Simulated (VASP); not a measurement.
# SiO2 (I-4m2) in VASP: single point with r2SCAN

Aim: the single point of SiO2 with r2SCAN.

All numbers are computed with VASP 6.6.1; they aren't measurements. Logs are shortened: lines on timing, memory, paths and dates and some standing lists are left out, and cuts for length are marked.

## 1. The cell of the first run

It takes space group I-4m2 (No. 119, tetragonal). Conventional cell: a = 7.190 Å, b = 7.190 Å, c = 12.125 Å, α = 90.00°, β = 90.00°, γ = 90.00°. Si (site symmetry -4m2) has 4 O at 1.62 Å within 2.2 Å. Si (site symmetry m) has 4 O at 1.61 to 1.62 Å within 2.1 Å. Within 2.2 Å of O (site symmetry m) lie 2 Si at 1.62 Å. Within 2.2 Å of O (site symmetry 2mm) lie 2 Si at 1.62 Å. Within 2.1 Å of O (site symmetry 2) lie 2 Si at 1.61 Å.

## 2. Single point, r2SCAN

POSCAR reads:

```
SiO2
1.0
   -3.5951982869      3.5951982869      6.0626238898
    3.5951982869     -3.5951982869      6.0626238898
    3.5951982869      3.5951982869     -6.0626238898
Si O
5 10
Direct
    0.0000000000      0.0000000000      0.0000000000
    0.7878415122      0.9937289942      0.2058874819
    0.0062710058      0.2121584878      0.7941125181
    0.4180459697      0.2121584878      0.2058874819
    0.7878415122      0.5819540303      0.7941125181
    0.2607671545      0.0790064752      0.1817606793
    0.9209935248      0.1027542041      0.1817606793
    0.9209935248      0.7392328455      0.8182393207
    0.8972457959      0.0790064752      0.8182393207
    0.7335628256      0.7335628256      0.0000000000
    0.2664371744      0.2664371744      0.0000000000
    0.5665608491      0.0665608491      0.1331216983
    0.9334391509      0.0665608491      0.5000000000
    0.5665608491      0.4334391509      0.5000000000
    0.9334391509      0.4334391509      0.8668783017
```

INCAR.step1 reads:

```
ALGO = Normal
EDIFF = 1E-4
ENCUT = 520
GGA = PE
ISMEAR = 0
KPAR = 4
LASPH = True
LCHARG = False
LREAL = Auto
LWAVE = True
NBANDS = 53
NELM = 100
PREC = Accurate
SIGMA = 0.01
```

INCAR.step2 reads:

```
ALGO = Normal
EDIFF = 1E-7
ENCUT = 520
ISIF = 2
ISMEAR = 0
ISTART = 1
KPAR = 4
LASPH = True
LCHARG = False
LMIXTAU = True
LREAL = Auto
LWAVE = False
METAGGA = R2SCAN
NBANDS = 53
NELM = 100
PREC = Accurate
SIGMA = 0.01
```

KPOINTS reads:

```
k-points
0
Gamma
  6 6 6
```

Potentials or basis: VASP PAW PBE potentials, release 64 (Si, O).

Run with:

```sh
cat potpaw_PBE.64/Si/POTCAR potpaw_PBE.64/O/POTCAR > POTCAR
cp INCAR.step1 INCAR
mpirun -np 4 vasp_std > vasp.out
cp INCAR.step2 INCAR
mpirun -np 4 vasp_std > vasp.out
```

OUTCAR:

```text
EDIFF = 1E-7
   ENCUT = 520
   ISIF = 2
   ISMEAR = 0
   ISTART = 1
   LASPH = True
   LREAL = Auto
   METAGGA = R2SCAN
   NELM = 100
   PREC = Accurate

 ion  position               nearest neighbor table
   1  0.000  0.000  0.000-   7 1.62   9 1.62   8 1.62   6 1.62   2 2.97   3 2.97   4 2.97   5 2.97

   2  0.788  0.994  0.206-  12 1.61  13 1.61  10 1.62   7 1.62   5 2.96   1 2.97   4 3.13   3 3.13

   3  0.006  0.212  0.794-  15 1.61  13 1.61  11 1.62   9 1.62   4 2.96   1 2.97   5 3.13   2 3.13
[... 5 lines left out ...]
   6  0.261  0.079  0.182-   1 1.62   4 1.62
   7  0.921  0.103  0.182-   1 1.62   2 1.62
   8  0.921  0.739  0.818-   1 1.62   5 1.62
   9  0.897  0.079  0.818-   1 1.62   3 1.62
  10  0.734  0.734  0.000-   5 1.62   2 1.62
  11  0.266  0.266  0.000-   4 1.62   3 1.62
  12  0.567  0.067  0.133-   4 1.61   2 1.61
  13  0.933  0.067  0.500-   2 1.61   3 1.61
  14  0.567  0.433  0.500-   4 1.61   5 1.61
  15  0.933  0.433  0.867-   5 1.61   3 1.61

  LATTYP: Found a body centered tetragonal cell.
 ALAT       =     7.1903965738
 C/A-ratio  =     1.6863114093

  Lattice vectors:

 A1 = (  -3.5951982869,   3.5951982869,   6.0626238898)
 A2 = (   3.5951982869,  -3.5951982869,   6.0626238898)
 A3 = (   3.5951982869,   3.5951982869,  -6.0626238898)

Analysis of symmetry for initial positions (statically):
=====================================================================
 Subroutine PRICEL returns:
 Original cell was already a primitive cell.

 Routine SETGRP: Setting up the symmetry group for a
 body centered tetragonal supercell.

 Subroutine GETGRP returns: Found  8 space group operations
 (whereof  8 operations were pure point group operations)
 out of a pool of 16 trial point group operations.

The static configuration has the point symmetry D_2d.

Analysis of symmetry for dynamics (positions and initial velocities):
=====================================================================
 Subroutine PRICEL returns:
 Original cell was already a primitive cell.

 Routine SETGRP: Setting up the symmetry group for a
 body centered tetragonal supercell.

 Subroutine GETGRP returns: Found  8 space group operations
 (whereof  8 operations were pure point group operations)
 out of a pool of 16 trial point group operations.

The dynamic configuration has the point symmetry D_2d.

 Subroutine INISYM returns: Found  8 space group operations
 (whereof  8 operations are pure point group operations),
 and found     1 'primitive' translations

----------------------------------------------------------------------------------------

                                     Primitive cell

  volume of cell :     313.4486

  direct lattice vectors                    reciprocal lattice vectors
    -3.595198287  3.595198287  6.062623890     0.000000000  0.139074388  0.082472541
     3.595198287 -3.595198287  6.062623890     0.139074388  0.000000000  0.082472541
     3.595198287  3.595198287 -6.062623890     0.139074388  0.139074388  0.000000000

  length of vectors
     7.912414920  7.912414920  7.912414920     0.161689225  0.161689225  0.196680885

  position of ions in fractional coordinates (direct lattice)
     0.000000000  0.000000000  0.000000000
     0.787841512  0.993728994  0.205887482
     0.006271006  0.212158488  0.794112518
     0.418045970  0.212158488  0.205887482
     0.787841512  0.581954030  0.794112518
     0.260767155  0.079006475  0.181760679
     0.920993525  0.102754204  0.181760679
     0.920993525  0.739232845  0.818239321
     0.897245796  0.079006475  0.818239321
     0.733562826  0.733562826  0.000000000
     0.266437174  0.266437174  0.000000000
     0.566560849  0.066560849  0.133121698
     0.933439151  0.066560849  0.500000000
     0.566560849  0.433439151  0.500000000
     0.933439151  0.433439151  0.866878302

  ion indices of the primitive-cell ions
   primitive index   ion index
                 1           1
                 2           2
                 3           3
                 4           4
                 5           5
                 6           6
                 7           7
                 8           8
                 9           9
                10          10
                11          11
                12          12
                13          13
                14          14
                15          15

----------------------------------------------------------------------------------------

 KPOINTS: k-points

Automatic generation of k-mesh.
 Grid dimensions read from file:
 generate k-points for:    6    6    6

 Generating k-lattice:

  Cartesian coordinates                     Fractional coordinates (reciprocal lattice)
     0.000000000  0.023179065  0.013745424     0.166666667  0.000000000 -0.000000000
     0.023179065  0.000000000  0.013745424     0.000000000  0.166666667 -0.000000000
     0.023179065  0.023179065  0.000000000     0.000000000  0.000000000  0.166666667

  Length of vectors
     0.026948204  0.026948204  0.032780148

  Shift w.r.t. Gamma in fractional coordinates (k-lattice)
     0.000000000  0.000000000  0.000000000

 Subroutine IBZKPT returns following result:
 ===========================================

 Found     30 irreducible k-points:

 Following reciprocal coordinates:
            Coordinates               Weight
  0.000000  0.000000  0.000000      1.000000
  0.166667  0.000000  0.000000      8.000000
  0.333333  0.000000  0.000000      8.000000
  0.500000  0.000000 -0.000000      4.000000
  0.166667  0.166667  0.000000      8.000000
  0.333333  0.166667  0.000000     16.000000
[... 16 lines left out ...]
 -0.333333 -0.333333  0.166667      8.000000
 -0.166667 -0.333333  0.166667      8.000000
 [... further k-points ...]
   k-points           NKPTS =     30   k-points in BZ     NKDIM =     30   number of bands    NBANDS=     53
   number of dos      NEDOS =    301   number of ions     NIONS =     15
   total plane-waves  NPLWV = 216000
   dimension x,y,z NGX =    60 NGY =   60 NGZ =   60
   dimension x,y,z NGXF=   120 NGYF=  120 NGZF=  120
   ions per type =               5  10
   NGX,Y,Z   is equivalent  to a cutoff of  12.61, 12.61, 12.61 a.u.
   NGXF,Y,Z  is equivalent  to a cutoff of  25.21, 25.21, 25.21 a.u.
 SYSTEM =  unknown system
   PREC   = accura    normal or accurate (medium, high low for compatibility)
   ISTART =      1    job   : 0-new  1-cont  2-samecut
   ICHARG =      0    charge: 1-file 2-atom 10-const
   ISPIN  =      1    spin polarized calculation?
   LNONCOLLINEAR =      F non collinear calculations
   LSORBIT =      F    spin-orbit coupling
   LASPH  =      T    aspherical Exc in radial PAW
   ENCUT  =  520.0 eV  38.22 Ry    6.18 a.u.  14.71 14.71 14.71*2*pi/ulx,y,z
   NELM   =    100;   NELMIN=  2; NELMDL=  0     # of ELM steps
   EDIFF  = 0.1E-06   stopping-criterion for ELM
   LREAL  =      T    real-space projection
   EDIFFG = 0.1E-05   stopping-criterion for IOM
   NSW    =      0    number of steps for IOM
   IBRION =     -1    ionic relax: 0-MD 1-quasi-New 2-CG
   NFREE  =      0    steps in history (QN), initial steepest desc. (CG)
   ISIF   =      2    stress and relaxation
   ISYM   =      2    0-nonsym 1-usesym 2-fastsym
   POTIM  = 0.5000    time-step for ionic-motion
   TEBEG  =    0.0;   TEEND  =   0.0 temperature during run
   PSTRESS=    0.0 pullay stress
   NELECT =      80.0000    total number of electrons
   NUPDOWN=      -1.0000    fix difference up-down
   EMIN   =  10.00;   EMAX   =-10.00  energy-range for DOS
   EFERMI =   0.00;   METHOD = LEGACY
   ISMEAR =     0;   SIGMA  =   0.01  broadening in eV -4-tet -1-fermi 0-gaus
   EFERMI_NEDOS =   21; number of points for ismear=-14 and -15
   IALGO  =     38    algorithm
   IMIX   =      4    mixing-type and parameters
     AMIX     =   0.40;   BMIX     =  1.00
     AMIX_MAG =   1.60;   BMIX_MAG =  1.00
  volume/ion in A,a.u.               =      20.90       141.02
  Fermi-wavevector in a.u.,A,eV,Ry     =   1.038443  1.962373 14.672035  1.078364
  Thomas-Fermi vector in A             =   2.172928
   LORBIT       =      0    0 simple, 1 ext, 2 COOP (PROOUT), +10 PAW based schemes
   METAGGA = R2SCAN    functional components
   LHFCALC =     F    Hartree Fock is set to
   AEXX    =    0.0000 exact exchange contribution
   IVDW    =     0    specifies the selected vdW correction
   LEPSILON=     F    determine dielectric tensor
   LRPA    =     F    only Hartree local field effects (RPA)
 non-spin polarized calculation
 Gauss-broadening in eV      SIGMA  =   0.01
  energy-cutoff  :      520.00
  volume of cell :      313.45
 maximum number of plane-waves:      8475
   NGX = 29   NGY = 29   NGZ = 29

 number of electron      80.0000012 magnetization

 Free energy of the ion-electron system (eV)
  ---------------------------------------------------
  ext. energy  EPLUGINS =         0.00000000
  ---------------------------------------------------
  free energy    TOTEN  =      -148.36934328 eV

  energy without entropy =     -148.36934328  energy(sigma->0) =     -148.36934328

 E-fermi :  -2.7901     XC(G=0):  -6.5013

 val. band max:       -2.9307907955   @ k =   0.0000   0.0000   0.0000
 cond. band min:       3.6411404577   @ k =   0.0000   0.0000   0.0000
 fundamental gap:      6.5719312531
 Fermi energy:        -2.7901299790

 k-point     1 :       0.0000    0.0000    0.0000
  band No.  band energies     occupation
      1     -23.3243      2.00000
      2     -22.2840      2.00000
      3     -22.1167      2.00000
      4     -22.1012      2.00000
      5     -22.1012      2.00000
      6     -21.3013      2.00000
[... 1309 lines left out ...]
     51       8.1306      0.00000
     52       8.1763      0.00000

 [... further k-points ...]

 [bands above 52 left out]

------------------------ aborting loop because EDIFF is reached ----------------------------------------

  FORCE on cell =-STRESS in cart. coord.  units (eV):
  Direction    XX          YY          ZZ          XY          YZ          ZX
  --------------------------------------------------------------------------------------
  -------------------------------------------------------------------------------------
  Total        0.3120103      0.3120103      0.3941328      0.0000000     -0.0000000      0.0000000
  in kB        1.5948255      1.5948255      2.0145907      0.0000000     -0.0000000      0.0000000
  external PRESSURE =       1.7347473 kB  Pullay stress =       0.0000000 kB

 VOLUME and BASIS-vectors are now :
 -----------------------------------------------------------------------------
  energy-cutoff  :      520.00
  volume of cell :      313.45
      direct lattice vectors                 reciprocal lattice vectors
    -3.595198287  3.595198287  6.062623890     0.000000000  0.139074388  0.082472541
     3.595198287 -3.595198287  6.062623890     0.139074388  0.000000000  0.082472541
     3.595198287  3.595198287 -6.062623890     0.139074388  0.139074388  0.000000000

 POSITION                                       TOTAL-FORCE (eV/Angst)
 -----------------------------------------------------------------------------------
      0.00000      0.00000      0.00000        -0.000000     -0.000000     -0.000000
      1.48041     -0.00000      9.55277         0.028586      0.000000     -0.032506
      3.59520      2.11479     -3.49015        -0.000000     -0.028586      0.032506
     -0.00000      1.48041      2.57247         0.000000      0.028586      0.032506
      2.11479      3.59520      3.49015        -0.028586     -0.000000     -0.032506
      0.00000      1.30693      0.95797         0.000000      0.001589     -0.002536
     -2.28827      3.59520      5.10465         0.001589     -0.000000      0.002536
      2.28827      3.59520      5.10465        -0.001589     -0.000000      0.002536
      0.00000      5.88347      0.95797        -0.000000     -0.001589     -0.002536
      0.00000      0.00000      8.89463        -0.000000     -0.000000     -0.003857
      0.00000      0.00000      3.23062        -0.000000     -0.000000      0.003857
     -1.31900      2.27620      3.03131         0.008148      0.008148     -0.000000
     -1.31900      4.91420      3.03131         0.008148     -0.008148     -0.000000
      1.31900      2.27620      3.03131        -0.008148      0.008148     -0.000000
      1.31900      4.91420      3.03131        -0.008148     -0.008148     -0.000000
 -----------------------------------------------------------------------------------
    total drift:                               -0.000005      0.000005     -0.000000

  FREE ENERGIE OF THE ION-ELECTRON SYSTEM (eV)
  ---------------------------------------------------
  free  energy   TOTEN  =      -148.3693432773 eV

  energy  without entropy=     -148.3693432773  energy(sigma->0) =     -148.36934328
```

It took 15 min on 4 MPI ranks of AMD EPYC 7R13 (Zen 3), shared host; peak memory 0.72 GiB.

What came out:

| Item | Value |
| --- | --- |
| Free energy | -148.3693 eV |
| Pressure | 0.2 GPa |
| Largest force | 0.043 eV/Å |
| Band gap on the k mesh | 6.57 eV |

Forces on the atoms (eV/Å):
```
Si   0.000  0.000  0.000
Si   0.029  0.000 -0.033
Si   0.000 -0.029  0.033
Si   0.000  0.029  0.033
Si  -0.029  0.000 -0.033
O    0.000  0.002 -0.003
O    0.002  0.000  0.003
O   -0.002  0.000  0.003
O    0.000 -0.002 -0.003
O    0.000  0.000 -0.004
O    0.000  0.000  0.004
O    0.008  0.008  0.000
O    0.008 -0.008  0.000
O   -0.008  0.008  0.000
O   -0.008 -0.008  0.000
```

Caveat: the PAW data sets were made with another functional, which shifts forces and pressure a little.
